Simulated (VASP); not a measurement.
Set up this calculation in VASP 6.6.1, as the native input.

| Property | Result |
| --- | --- |
| Task | single point |
| Functional | PBE |
| Potentials or basis | VASP PAW PBE potentials, release 64 (Si, Sn_d) |
| Cutoff | 520 eV |
| k mesh | 6 × 6 × 6 |
| Occupations | gaussian, width 0.1 eV |
| Spin | no spin polarisation |
| Dipole correction | no |
| Further INCAR settings | ALGO = Fast; EDIFF = 1e-06; NBANDS = 61 |

The structure of SiSn7 lies in POSCAR:

```
SiSn7
1.0
    6.5062465129      0.0000000000      0.0000000000
    0.0000000000      6.5062465129      0.0000000000
    0.0000000000      0.0000000000      6.5062465129
Si Sn
1 7
Direct
    0.0000000000      0.0000000000      0.0000000000
    0.2385745826      0.2385745826      0.2385745826
    0.0000000000      0.5000000000      0.5000000000
    0.5000000000      0.5000000000      0.0000000000
    0.5000000000      0.0000000000      0.5000000000
    0.7614254174      0.2385745826      0.7614254174
    0.7614254174      0.7614254174      0.2385745826
    0.2385745826      0.7614254174      0.7614254174
```

One way to write it, as run:

INCAR

```
ALGO     = Fast           # electronic algorithm
EDIFF    = 1E-6           # SCF threshold, eV
ENCUT    = 520            # plane-wave cutoff, eV
GGA      = PE             # functional
ISIF     = 2              # what is computed and relaxed
ISMEAR   = 0              # smearing method
LASPH    = True           # aspherical terms in the spheres
LCHARG   = False          # write CHGCAR
LREAL    = False          # projectors in reciprocal space
LWAVE    = False          # write WAVECAR
NBANDS   = 61             # bands
NELM     = 80             # most SCF steps
PREC     = Accurate       # precision mode
SIGMA    = 0.1            # smearing width, eV
```

KPOINTS

```
k-points
0
Gamma
  6 6 6
```

Potentials or basis: VASP PAW PBE potentials, release 64 (Si, Sn_d).

Command:

```bash
$ cat potpaw_PBE.64/Si/POTCAR potpaw_PBE.64/Sn_d/POTCAR > POTCAR
$ mpirun -np 1 vasp_std > vasp.out
```

Results of the run:

| Item | Value |
| --- | --- |
| Pressure | -0.1 GPa |
| Band gap on the k mesh | zero (bands 51 and 52 overlap by 0.30 eV) |

Caveat: semilocal functionals underestimate gaps, and a narrow one can read as zero; spin-orbit coupling is left out, which moves the levels of the heavy elements.

Run time: 3.7 min on 1 thread of Intel(R) Xeon(R) Platinum 8488C (Sapphire Rapids), with other jobs on the host, peak memory 0.43 GiB.
